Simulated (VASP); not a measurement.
**ZnSe: single point with PBE**

ZnSe:

```
Zn Se
1.0
    -0.02403    2.87110    2.89513
     2.87110   -0.02403    2.89513
     2.84708    2.84708    0.00000
Zn Se
1 1
Direct
  0.99876 0.99876 0.00124
  0.25124 0.25124 0.24876
```

- Program: VASP 6.6.1
- Task: single point
- Functional: PBE
- Potentials or basis: VASP PAW PBE potentials, release 64 (Zn, Se)
- Cutoff: 500 eV
- k mesh: 8 × 8 × 8
- Occupations: gaussian, width 0.01 eV
- Spin: no spin polarisation

- Pressure: -0.5 GPa
- Band gap on the k mesh: 1.04 eV

Forces on the atoms (eV/Å):
```
Zn   0.000  0.000 -0.002
Se   0.000  0.000  0.002
```

Stress tensor (GPa, compression positive):
```
-0.43  0.63  0.00
 0.63 -0.43  0.00
 0.00  0.00 -0.73
```

Levels at points of the mesh, in eV from the valence-band top:
```csv
k point,band 7,band 8,band 9,band 10,band 11,band 12
"(0.00, 0.00, 0.00)",-0.09,-0.08,0.00,1.04,5.66,5.76
"(0.50, 0.00, 0.00)",-5.00,-0.87,-0.78,2.46,6.32,6.43
"(0.50, 0.50, 0.00)",-4.63,-2.13,-1.97,3.02,3.49,10.30
"(0.00, 0.00, 0.50)",-4.97,-0.88,-0.88,2.35,6.28,6.30
"(0.50, 0.00, 0.50)",-4.59,-2.10,-2.08,3.02,3.37,10.33
```

It took 81 s on 1 thread of Intel Xeon 8481C, with other jobs on the host, peak memory 0.22 GiB.
